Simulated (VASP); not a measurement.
# W8C9F3 in VASP: single point with PBEsol

Aim: the single point of W8C9F3 with PBEsol.

Program: VASP 6.6.1. These are calculated values, not measurements. Logs are shortened: lines on timing, memory, paths and dates and some standing lists are left out, and cuts for length are marked.

### 1 The cell of the first run

The cell holds a slab with vacuum, 20 atoms: a = 5.776 Å, b = 5.776 Å, c = 16.238 Å, α = 90.00°, β = 90.00°, γ = 120.00°.

### 2 Single point, PBEsol

Contents of INCAR:

```
PREC = Accurate
ENCUT = 1010
EDIFF = 1E-6
ISMEAR = -1
SIGMA = 0.15
LREAL = Auto
LASPH = T
NELM = 120
ALGO = Normal
ISIF = 2
LWAVE = F
LCHARG = T
GGA = PS
LELF = T
LVHAR = T
NBANDS = 100
GGA_COMPAT = F
NELMDL = -8
```

Contents of KPOINTS:

```
regular mesh
0
Gamma
  3 3 1
```

Contents of POSCAR:

```
W8C9F3
1.0
    5.7763200000      0.0000000000      0.0000000000
   -2.8881600000      5.0024400000      0.0000000000
    0.0000000000      0.0000000000     16.2384600000
W C F
8 9 3
Direct
    0.0000000000      0.0000000000      0.0615821944
    0.0103248880      0.0104263120      0.2369195724
    0.0000000000      0.5000000000      0.0615821944
    0.0106557493      0.5101954246      0.2353441151
    0.5000000000      0.0000000000      0.0615821944
    0.5141566040      0.0119141859      0.2380738075
    0.5000000000      0.5000000000      0.0615821944
    0.5096404712      0.5084882577      0.2352261852
    0.3373001684      0.1690680948      0.1426795398
    0.3448810284      0.1767229592      0.3049879730
    0.3381759274      0.6709809613      0.1421054706
    0.3434985536      0.6779463622      0.3038138469
    0.8377607857      0.1704989965      0.1436682419
    0.8598806476      0.1904488610      0.3166506553
    0.8365861742      0.6701347742      0.1417050016
    0.8468546986      0.6778266206      0.3037270776
   -0.0885759277      0.2402183734      0.4090023315
   -0.1934883389      0.0125340834      0.4526577028
    0.1759033809      0.3761454410      0.4283249150
   -0.1890882690      0.3887131080      0.4398750251
```

Potentials or basis: VASP PAW PBE potentials, release 64 (W_sv, C_h, F_h).

Launch:

```sh
cat potpaw_PBE.64/W_sv/POTCAR potpaw_PBE.64/C_h/POTCAR potpaw_PBE.64/F_h/POTCAR > POTCAR
mpirun -np 1 vasp_std > vasp.out
```

OUTCAR:

```text
PREC = Accurate
   ENCUT = 1010
   EDIFF = 1E-6
   ISMEAR = -1
   LREAL = Auto
   LASPH = T
   NELM = 120
   ISIF = 2
   GGA = PS
   NELMDL = -8

 ion  position               nearest neighbor table
   1  0.000  0.000  0.062-  15 2.10  13 2.13   9 2.14   2 2.85   5 2.89   5 2.89   3 2.89   3 2.89
                             7 2.89   7 2.89
   2  0.010  0.010  0.237-  16 1.99  10 2.01  14 2.10   9 2.24  13 2.25  15 2.30   1 2.85   6 2.87
                             8 2.88   4 2.89   4 2.89   8 2.90   6 2.91
   3  0.000  0.500  0.062-  15 2.12  13 2.12  11 2.14   4 2.82   7 2.89   7 2.89   5 2.89   1 2.89
                             1 2.89   5 2.89
   4  0.011  0.510  0.235-  16 2.00  12 2.00  14 2.07  11 2.23  13 2.26  15 2.26   3 2.82   6 2.87
                             2 2.89   8 2.89   8 2.89   2 2.89   6 2.90
   5  0.500  0.000  0.062-  11 2.10   9 2.12  13 2.15   6 2.87   1 2.89   1 2.89   3 2.89   7 2.89
                             7 2.89   3 2.89
   6  0.514  0.012  0.238-  12 1.98  10 1.99  14 2.15  13 2.23   9 2.28  11 2.31   5 2.87   2 2.87
                             4 2.87   8 2.88   8 2.90   4 2.90   2 2.91
   7  0.500  0.500  0.062-   9 2.12  11 2.12  15 2.13   8 2.82   3 2.89   3 2.89   5 2.89   5 2.89
                             1 2.89   1 2.89
   8  0.510  0.508  0.235-  10 2.01  12 2.01  16 2.02  15 2.23  11 2.25   9 2.27   7 2.82   2 2.88
                             6 2.88   4 2.89   4 2.89   6 2.90   2 2.90
   9  0.337  0.169  0.143-   7 2.12   5 2.12   1 2.14   2 2.24   8 2.27   6 2.28
  10  0.345  0.177  0.305-   6 1.99   2 2.01   8 2.01
  11  0.338  0.671  0.142-   5 2.10   7 2.12   3 2.14   4 2.23   8 2.25   6 2.31
  12  0.343  0.678  0.304-   6 1.98   4 2.00   8 2.01
  13  0.838  0.170  0.144-   3 2.12   1 2.13   5 2.15   6 2.23   2 2.25   4 2.26
  14  0.860  0.190  0.317-   4 2.07   2 2.10   6 2.15
  15  0.837  0.670  0.142-   1 2.10   3 2.12   7 2.13   8 2.23   4 2.26   2 2.30
  16  0.847  0.678  0.304-   2 1.99   4 2.00   8 2.02
  17  0.911  0.240  0.409-  18 1.34  20 1.35  19 1.36
  18  0.807  0.013  0.453-  17 1.34
  19  0.176  0.376  0.428-  17 1.36
  20  0.811  0.389  0.440-  17 1.35

  LATTYP: Found a hexagonal cell.
 ALAT       =     5.7763200000
 C/A-ratio  =     2.8112119827

  Lattice vectors:

 A1 = (   5.7763200000,   0.0000000000,   0.0000000000)
 A2 = (  -2.8881600000,   5.0024400000,   0.0000000000)
 A3 = (   0.0000000000,   0.0000000000,  16.2384600000)

Analysis of symmetry for initial positions (statically):
=====================================================================
 Subroutine PRICEL returns:
 Original cell was already a primitive cell.

 Routine SETGRP: Setting up the symmetry group for a
 hexagonal supercell.

 Subroutine GETGRP returns: Found  1 space group operations
 (whereof  1 operations were pure point group operations)
 out of a pool of 24 trial point group operations.

The static configuration has the point symmetry C_1 .

Analysis of symmetry for dynamics (positions and initial velocities):
=====================================================================
 Subroutine PRICEL returns:
 Original cell was already a primitive cell.

 Routine SETGRP: Setting up the symmetry group for a
 hexagonal supercell.

 Subroutine GETGRP returns: Found  1 space group operations
 (whereof  1 operations were pure point group operations)
 out of a pool of 24 trial point group operations.

The dynamic configuration has the point symmetry C_1 .

 Subroutine INISYM returns: Found  1 space group operations
 (whereof  1 operations are pure point group operations),
 and found     1 'primitive' translations

----------------------------------------------------------------------------------------

                                     Primitive cell

  volume of cell :     469.2216

  direct lattice vectors                    reciprocal lattice vectors
     5.776320000  0.000000000  0.000000000     0.173120603  0.099951224  0.000000000
    -2.888160000  5.002440000  0.000000000     0.000000000  0.199902448  0.000000000
     0.000000000  0.000000000 16.238460000     0.000000000  0.000000000  0.061582194

  length of vectors
     5.776320000  5.776320121 16.238460000     0.199902452  0.199902448  0.061582194

  position of ions in fractional coordinates (direct lattice)
     0.000000000  0.000000000  0.061582194
     0.010324888  0.010426312  0.236919572
     0.000000000  0.500000000  0.061582194
     0.010655749  0.510195425  0.235344115
     0.500000000  0.000000000  0.061582194
     0.514156604  0.011914186  0.238073808
[... 12 lines left out ...]
     0.175903381  0.376145441  0.428324915
     0.810911731  0.388713108  0.439875025

  ion indices of the primitive-cell ions
   primitive index   ion index
                 1           1
                 2           2
                 3           3
                 4           4
                 5           5
                 6           6
[... 12 lines left out ...]
                19          19
                20          20

----------------------------------------------------------------------------------------

 KPOINTS: regular mesh

Automatic generation of k-mesh.
 Grid dimensions read from file:
 generate k-points for:    3    3    1

 Generating k-lattice:

  Cartesian coordinates                     Fractional coordinates (reciprocal lattice)
     0.057706868  0.033317075  0.000000000     0.333333333  0.000000000  0.000000000
     0.000000000  0.066634149  0.000000000     0.000000000  0.333333333  0.000000000
     0.000000000  0.000000000  0.061582194     0.000000000  0.000000000  1.000000000

  Length of vectors
     0.066634151  0.066634149  0.061582194

  Shift w.r.t. Gamma in fractional coordinates (k-lattice)
     0.000000000  0.000000000  0.000000000

 Subroutine IBZKPT returns following result:
 ===========================================

 Found      5 irreducible k-points:

 Following reciprocal coordinates:
            Coordinates               Weight
  0.000000  0.000000  0.000000      1.000000
  0.333333 -0.000000  0.000000      2.000000
  0.000000  0.333333  0.000000      2.000000
 -0.333333  0.333333  0.000000      2.000000
  0.333333  0.333333  0.000000      2.000000
   k-points           NKPTS =      5   k-points in BZ     NKDIM =      5   number of bands    NBANDS=    100
   number of dos      NEDOS =    301   number of ions     NIONS =     20
   total plane-waves  NPLWV = 604800
   dimension x,y,z NGX =    60 NGY =   60 NGZ =  168
   dimension x,y,z NGXF=   120 NGYF=  120 NGZF=  336
   ions per type =               8   9   3
   NGX,Y,Z   is equivalent  to a cutoff of  17.27, 17.27, 17.20 a.u.
   NGXF,Y,Z  is equivalent  to a cutoff of  34.54, 34.54, 34.40 a.u.
 SYSTEM =  unknown system
   PREC   = accura    normal or accurate (medium, high low for compatibility)
   ISTART =      0    job   : 0-new  1-cont  2-samecut
   ICHARG =      2    charge: 1-file 2-atom 10-const
   ISPIN  =      1    spin polarized calculation?
   LNONCOLLINEAR =      F non collinear calculations
   LSORBIT =      F    spin-orbit coupling
   LASPH  =      T    aspherical Exc in radial PAW
   ENCUT  = 1010.0 eV  74.23 Ry    8.62 a.u.  14.97 14.97 42.08*2*pi/ulx,y,z
   NELM   =    120;   NELMIN=  2; NELMDL= -8     # of ELM steps
   EDIFF  = 0.1E-05   stopping-criterion for ELM
   LREAL  =      T    real-space projection
   EDIFFG = 0.1E-04   stopping-criterion for IOM
   NSW    =      0    number of steps for IOM
   IBRION =     -1    ionic relax: 0-MD 1-quasi-New 2-CG
   NFREE  =      0    steps in history (QN), initial steepest desc. (CG)
   ISIF   =      2    stress and relaxation
   ISYM   =      2    0-nonsym 1-usesym 2-fastsym
   POTIM  = 0.5000    time-step for ionic-motion
   TEBEG  =    0.0;   TEEND  =   0.0 temperature during run
   PSTRESS=    0.0 pullay stress
   NELECT =     169.0000    total number of electrons
   NUPDOWN=      -1.0000    fix difference up-down
   EMIN   =  10.00;   EMAX   =-10.00  energy-range for DOS
   EFERMI =   0.00;   METHOD = LEGACY
   ISMEAR =    -1;   SIGMA  =   0.15  broadening in eV -4-tet -1-fermi 0-gaus
   EFERMI_NEDOS =   21; number of points for ismear=-14 and -15
   IALGO  =     38    algorithm
   IMIX   =      4    mixing-type and parameters
     AMIX     =   0.40;   BMIX     =  1.00
     AMIX_MAG =   1.60;   BMIX_MAG =  1.00
  volume/ion in A,a.u.               =      23.46       158.32
  Fermi-wavevector in a.u.,A,eV,Ry     =   1.164781  2.201118 18.459236  1.356716
  Thomas-Fermi vector in A             =   2.301315
   LORBIT       =      0    0 simple, 1 ext, 2 COOP (PROOUT), +10 PAW based schemes
   GGA     = PS    functional components
   LHFCALC =     F    Hartree Fock is set to
   AEXX    =    0.0000 exact exchange contribution
   IVDW    =     0    specifies the selected vdW correction
   LEPSILON=     F    determine dielectric tensor
   LRPA    =     F    only Hartree local field effects (RPA)
 non-spin polarized calculation
  energy-cutoff  :     1010.00
  volume of cell :      469.22
 maximum number of plane-waves:     34263
   NGX = 29   NGY = 29   NGZ = 85

 number of electron     168.9999998 magnetization

 Free energy of the ion-electron system (eV)
  ---------------------------------------------------
  ext. energy  EPLUGINS =         0.00000000
  ---------------------------------------------------
  free energy    TOTEN  =      -196.61050182 eV

  energy without entropy =     -196.31658439  energy(sigma->0) =     -196.46354311

 E-fermi :   0.9011     XC(G=0):  -6.9186

 val. band max:        0.6651891519   @ k =   0.0000   0.3333   0.0000
 cond. band min:       1.1341667866   @ k =   0.0000   0.0000   0.0000
 fundamental gap:      0.4689776348
 Fermi energy:         0.9010930453

 k-point     1 :       0.0000    0.0000    0.0000
  band No.  band energies     occupation
      1     -72.9654      2.00000
      2     -72.9118      2.00000
      3     -72.9006      2.00000
      4     -72.8951      2.00000
      5     -72.8932      2.00000
      6     -72.8299      2.00000
[... 88 lines left out ...]
     95       3.9418      0.00000
     96       4.2758      0.00000

 k-point     2 :       0.3333   -0.0000    0.0000
  band No.  band energies     occupation
      1     -72.9507      2.00000
      2     -72.9216      2.00000
      3     -72.9010      2.00000
      4     -72.8988      2.00000
      5     -72.8863      2.00000
      6     -72.8271      2.00000
[... 385 lines left out ...]
     95       3.3604      0.00000
     96       3.4781      0.00000
 [bands above 96 left out]

------------------------ aborting loop because EDIFF is reached ----------------------------------------

  FORCE on cell =-STRESS in cart. coord.  units (eV):
  Direction    XX          YY          ZZ          XY          YZ          ZX
  --------------------------------------------------------------------------------------
  -------------------------------------------------------------------------------------
  Total        3.2590270      4.9202703     -0.5643181     -0.7701100     -4.6029379     -3.2459250
  in kB       11.1280884     16.8004755     -1.9268885     -2.6295739    -15.7169303    -11.0833512
  external PRESSURE =       8.6672251 kB  Pullay stress =       0.0000000 kB

 VOLUME and BASIS-vectors are now :
 -----------------------------------------------------------------------------
  energy-cutoff  :     1010.00
  volume of cell :      469.22
      direct lattice vectors                 reciprocal lattice vectors
     5.776320000  0.000000000  0.000000000     0.173120603  0.099951224  0.000000000
    -2.888160000  5.002440000  0.000000000     0.000000000  0.199902448  0.000000000
     0.000000000  0.000000000 16.238460000     0.000000000  0.000000000  0.061582194

 POSITION                                       TOTAL-FORCE (eV/Angst)
 -----------------------------------------------------------------------------------
      0.00000      0.00000      1.00000         0.041767      0.278494      0.110175
      0.02953      0.05216      3.84721        -0.016052      0.002568     -0.027434
     -1.44408      2.50122      1.00000         0.147002      0.078534     -0.096353
     -1.41197      2.55222      3.82163         0.002069     -0.014453     -0.022908
      2.88816      0.00000      1.00000         0.265464      0.283733      0.249162
      2.93552      0.05960      3.86595         0.007904      0.022096     -0.032559
[... 12 lines left out ...]
     -0.07029      1.88164      6.95534        -0.050198     -0.132977     -0.002998
      3.56142      1.94451      7.14289        -0.181123     -0.150784     -0.015372
 -----------------------------------------------------------------------------------
    total drift:                                0.008253      0.008226     -0.031453

  FREE ENERGIE OF THE ION-ELECTRON SYSTEM (eV)
  ---------------------------------------------------
  free  energy   TOTEN  =      -196.6105018210 eV

  energy  without entropy=     -196.3165843899  energy(sigma->0) =     -196.46354311
```

Wall time 36 min (1 thread of Intel Xeon Platinum 8259CL at 2.50GHz (Skylake/Cascade Lake), shared host); peak memory 1.4 GiB.

What came out:

```yaml
Free_energy: -196.6105 eV
Largest_force: 0.462 eV/Å
Band_gap_on_the_k_mesh: zero (an odd number of electrons rules out a gap without spin polarisation)
```

Forces in eV/Å, atoms in the order of the input:
```
W    0.042  0.278  0.110
W   -0.016  0.003 -0.027
W    0.147  0.079 -0.096
W    0.002 -0.014 -0.023
W    0.265  0.284  0.249
W    0.008  0.022 -0.033
W    0.108  0.142 -0.243
W    0.000 -0.005 -0.016
C   -0.001  0.001 -0.002
C   -0.008 -0.006  0.078
C   -0.001  0.000  0.000
C   -0.006 -0.012  0.084
C   -0.002 -0.003 -0.004
C   -0.047 -0.051  0.017
C    0.000  0.000  0.002
C   -0.001 -0.007  0.084
C   -0.129 -0.172 -0.110
F   -0.132 -0.255 -0.052
F   -0.050 -0.133 -0.003
F   -0.181 -0.151 -0.015
```

Caveat: the k points lie up to 0.42 Å⁻¹ apart, too coarse for converged energies and pressures of a metal; there is no dipole correction, which matters where the two faces differ; the PAW data sets were made with another functional, which shifts forces and pressure a little; spin-orbit coupling is left out, which moves the levels of the heavy elements; an odd number of electrons without spin polarisation forces a metal; a magnetic or distorted state may lie lower.

The gap in the log of VASP goes by the Fermi energy; the results here count the filled bands.